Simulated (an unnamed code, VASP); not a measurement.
SnSe2: VASP beside the unnamed code

```
Sn Se
1.0
     3.87167    0.00000    0.00000
    -1.93584    3.35297    0.00000
     0.00000    0.00000    6.69226
Sn Se
1 2
Direct
  0.00000 0.00000 0.00000
  0.66667 0.33333 0.76186
  0.33333 0.66667 0.23814
```

Change from the starting cell: strain along c alone, the other axes held, atoms relaxed: -4.0 %.

Alike in both runs: functional PBE; k mesh 12 × 12 × 4; occupations gaussian, width 0.02 eV; no spin polarisation.

The unnamed code relaxed the structure, and its values are those at the end. VASP's run is a single point on that final structure, the one shown.

|  | VASP | unnamed code |
| --- | --- | --- |
| version | VASP 6.6.1 | unnamed code |
| potentials or method | VASP PAW PBE potentials, release 64 (Sn_d, Se) | scalar-relativistic, plane waves, PAW |
| plane-wave cutoff (eV) | 520 | 420 |
| valence electrons in the cell | 26 | 46 |

The unnamed code gave:

```
gap on the k mesh at the Fermi level (eV) : 0.69
least direct gap on the mesh (eV)         : 1.11
pressure (GPa)                            : 0.2
rms of the force components (eV/Å)        : 0.001
```

Which values does VASP return?

gap on the k mesh at the Fermi level (eV): 0.69; least direct gap on the mesh (eV): 1.11; pressure (GPa): 0.2; rms of the force components (eV/Å): 0.006.

VASP's potentials hold 26 valence electrons a cell and the unnamed code's 46, so a difference there can come from the potentials and not from the codes. The unnamed code's warnings: stress scf threshold loose.

Run times:

- unnamed code: 26 s of wall time on 1 thread of an Intel Xeon Platinum 8488C (Sapphire Rapids), started by `dft run input.yaml --threads 1 --pin off --max-ram 2560MiB --backend cpu --events-out ev --progress --plain --runs-dir out`.

Each time is that of a single run on a shared host, so it is rough. The unnamed code's time covers its whole relaxation, of 4 steps. The unnamed code was a development build.
